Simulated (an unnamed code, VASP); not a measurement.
**Two plane-wave programs on Sr3Re**

```
Sr Re
1.0
     4.78527    0.00000    0.00000
     0.00000    4.78527    0.00000
     0.00000    0.00000    4.78527
Sr Re
3 1
Direct
  0.00000 0.50000 0.50000
  0.50000 0.00000 0.50000
  0.50000 0.50000 0.00000
  0.00000 0.00000 0.00000
```

Alike in both runs: task single point; functional PBE; k mesh 4 × 4 × 4; occupations gaussian, width 0.1 eV; no spin polarisation.

|  | VASP | unnamed code |
| --- | --- | --- |
| version | VASP 6.6.1 | unnamed code |
| potentials or method | VASP PAW PBE potentials, release 64 (Sr_sv, Re) | scalar-relativistic, plane waves, PAW |
| plane-wave cutoff (eV) | 520 | 420 |
| valence electrons in the cell | 37 | 45 |

VASP gave:

- gap on the k mesh at the Fermi level (eV): none
- pressure (GPa): 6.7

Problem. Estimate the unnamed code's values.

Solution. gap on the k mesh at the Fermi level (eV): none; pressure (GPa): 6.5.

A gap of «none» marks a metal or a gap that the smearing closes. VASP's potentials hold 37 valence electrons a cell and the unnamed code's 45, so a difference there can come from the potentials and not from the codes.

Neither program's run includes spin-orbit coupling.

Run times:

|  | VASP | unnamed code |
| --- | --- | --- |
| wall time | not given | 1.6 s |
| run on | 1 core | 1 thread |
| processor | Intel Xeon 6975P-C (Granite Rapids) | Arm Neoverse V2 |
| launch command | `mpirun -np 1 vasp_std > vasp.out` | `dft run input.yaml --threads 1 --pin off --max-ram 2560MiB --backend cpu --events-out ev --progress --plain --runs-dir out` |

Each run was timed once on a host shared with other jobs, which can slow it. A time includes anything else that the run computed. The unnamed code was a development build.
